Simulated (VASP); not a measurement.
Wanted: the native input for a VASP 6.6.1 run.

```
Task                    : single point
Functional              : PBE
Potentials or basis     : VASP PAW PBE potentials, release 64 (Cu, Ni, Au)
Cutoff                  : 520 eV
k mesh                  : 6 × 6 × 2
Occupations             : gaussian, width 0.1 eV
Spin                    : no spin polarisation
Dipole correction       : no
k mesh for the DOS      : 9 × 9 × 3
Occupations for the DOS : tetrahedron
Further INCAR settings  : ALGO = Normal; EDIFF = 1e-06; NBANDS = 23
```

Crystal: CuNiAu.

```
CELL_PARAMETERS angstrom
2.74582 0.00000 0.00000
-1.37291 2.37795 0.00000
0.00000 0.00000 6.34098
ATOMIC_POSITIONS crystal
Cu 0.00000 0.00000 0.35092
Ni 0.66667 0.33333 0.65122
Au 0.33333 0.66667 0.99786
```

The input as run:

POSCAR

```
CuNiAu
1.0
    2.7458229106      0.0000000000      0.0000000000
   -1.3729114553      2.3779523948      0.0000000000
    0.0000000000      0.0000000000      6.3409791168
Cu Ni Au
1 1 1
Direct
    0.0000000000      0.0000000000      0.3509230000
    0.6666666667      0.3333333333      0.6512210000
    0.3333333333      0.6666666667      0.9978560000
```

INCAR.step1

```
SYSTEM = CuNiAu
  ALGO = Normal
  EDIFF = 1E-6
  ENCUT = 520
  GGA = PE
  GGA_COMPAT = .False.
  ISIF = 2
  ISMEAR = 0
  LASPH = .True.
  LCHARG = .True.
  LMAXMIX = 4
  LORBIT = 11
  LREAL = .False.
  LWAVE = .False.
  NBANDS = 23
  NEDOS = 2001
  NELM = 120
  PREC = Accurate
  SIGMA = 0.1
```

KPOINTS.step1

```
k-points
0
Gamma
  6 6 2
  0 0 0
```

INCAR.step2

```
SYSTEM = CuNiAu
  ALGO = Normal
  EDIFF = 1E-6
  ENCUT = 520
  GGA = PE
  GGA_COMPAT = .False.
  ICHARG = 11
  ISIF = 2
  ISMEAR = -5
  LASPH = .True.
  LCHARG = .False.
  LMAXMIX = 4
  LORBIT = 10
  LREAL = .False.
  LWAVE = .False.
  NBANDS = 23
  NEDOS = 2001
  NELM = 120
  PREC = Accurate
  SIGMA = 0.1
```

KPOINTS.step2

```
k-points
0
Gamma
  9 9 3
  0 0 0
```

Potentials or basis: VASP PAW PBE potentials, release 64 (Cu, Ni, Au).

Launch:

```bash
$ cat potpaw_PBE.64/Cu/POTCAR potpaw_PBE.64/Ni/POTCAR potpaw_PBE.64/Au/POTCAR > POTCAR
$ cp INCAR.step1 INCAR
$ cp KPOINTS.step1 KPOINTS
$ mpirun -np 1 vasp_std > vasp.out
$ cp INCAR.step2 INCAR
$ cp KPOINTS.step2 KPOINTS
$ mpirun -np 1 vasp_std > vasp.out
```

It gave:

| Property | Result |
| --- | --- |
| Valence electrons inside the program's atomic spheres | Cu 9.93; Ni 9.07; Au 9.83 |

Caveat: the k points lie up to 0.50 Å⁻¹ apart.

Wall time 26 s on 1 thread of Intel(R) Xeon(R) Processor (Emerald Rapids), with other jobs on the host, peak memory 0.17 GiB.
